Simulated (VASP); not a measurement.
Set up this calculation in VASP 6.6.1, as the native input.

- Task: electric field gradients
- Functional: PBE
- Potentials or basis: VASP PAW PBE potentials, release 64 (W_sv, S)
- Cutoff: 520 eV
- k mesh: 13 × 13 × 13
- Occupations: fermi-dirac, width 0.08 eV
- Spin: no spin polarisation
- Dipole correction: no
- Further INCAR settings: ALGO = Normal; EDIFF = 1e-08; NBANDS = 20

The structure of WS2 lies in POSCAR:

```
WS2
1.0
    1.5082507213      0.8342129931      6.1384236332
   -1.6497500473      0.8657930007      6.1700036409
   -0.0434005741     -1.8849058938      6.1815627259
W S
1 2
Direct
    0.0000000000      0.0000000000      0.0000000000
    0.7503000000      0.7503000000      0.7503000000
    0.5810000000      0.5810000000      0.5810000000
```

This cell differs from its parent crystal: equal xy, yz and zx shear strains of -2 %.

The input as run:

INCAR

```
ALGO = Normal
EDIFF = 1E-8
ENCUT = 520
GGA = PE
ISIF = 2
ISMEAR = -1
KPAR = 4
LASPH = True
LCHARG = False
LEFG = True
LREAL = False
LWAVE = False
NBANDS = 20
NELM = 100
PREC = Accurate
SIGMA = 0.08
```

KPOINTS

```
k-points
0
Gamma
  13 13 13
```

Potentials or basis: VASP PAW PBE potentials, release 64 (W_sv, S).

The run is started by

```console
$ cat potpaw_PBE.64/W_sv/POTCAR potpaw_PBE.64/S/POTCAR > POTCAR
$ mpirun -np 4 vasp_std > vasp.out
```

Results of the run:

| Item | Value |
| --- | --- |
| Pressure | 4.8 GPa |
| Largest force | 0.784 eV/Å |
| Band gap on the k mesh | 1.06 eV (least direct gap 2.04 eV) |
| Largest electric field gradient by atom | W -167.8; S -49.8, -41.5 V/Å² |

Caveat: the cell differs from its parent crystal (equal xy, yz and zx shear strains of -2 %); the cell stands under pressure; without QUAD_EFG the Cq values of the log hold for a quadrupole moment of 1 mb, not for the nuclei; spin-orbit coupling is left out, which moves the levels of the heavy elements.

Run time: 25 min on 4 MPI ranks on Oxide Virtual Turin-like Processor (shared host), peak memory 1.1 GiB a rank.
